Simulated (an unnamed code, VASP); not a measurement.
**Two plane-wave programs on AlP**

```
Al P
1.0
     0.00000    2.73200    2.73200
     2.73200    0.00000    2.73200
     2.73200    2.73200    0.00000
Al P
1 1
Direct
  0.00000 0.00000 0.00000
  0.25000 0.25000 0.25000
```

Alike in both runs: task single point; functional LDA; k mesh 6 × 6 × 6; occupations gaussian, width 0.1 eV; no spin polarisation.

|  | VASP | unnamed code |
| --- | --- | --- |
| version | VASP 6.6.1 | unnamed code |
| potentials or method | VASP PAW LDA potentials, release 64 (Al, P), cutoff 500 eV | scalar-relativistic, plane waves, PAW |
| valence electrons in the cell | 8 | 8 |

|  | VASP | unnamed code | unnamed code less VASP |
| --- | --- | --- | --- |
| gap on the k mesh at the Fermi level (eV) | 1.44 | 1.45 | +0.004 |
| least direct gap on the mesh (eV) | 3.10 | 3.08 | -0.016 |
| pressure (GPa) | -1.4 | -1.4 | -0.05 |

LDA's correlation is that of Perdew and Zunger in VASP and of Perdew and Wang (1992) in the unnamed code.

How long it took:

|  | VASP | unnamed code |
| --- | --- | --- |
| wall time | not given | 0.16 s |
| run on | 1 core | 4 threads |
| processor | Intel Xeon 8259CL | AMD EPYC 9R45 (Zen 5) |
| launch command | `mpirun -np 1 vasp_std > vasp.out` | `dft run input.yaml --threads 4 --pin off --max-ram 10240MiB --backend cpu --events-out ev --progress --plain --runs-dir out` |

Each time is that of a single run on a host shared with other jobs, which can slow it. A run may also have computed things that aren't shown. The unnamed code was a development build. These times show the scale of the cost.
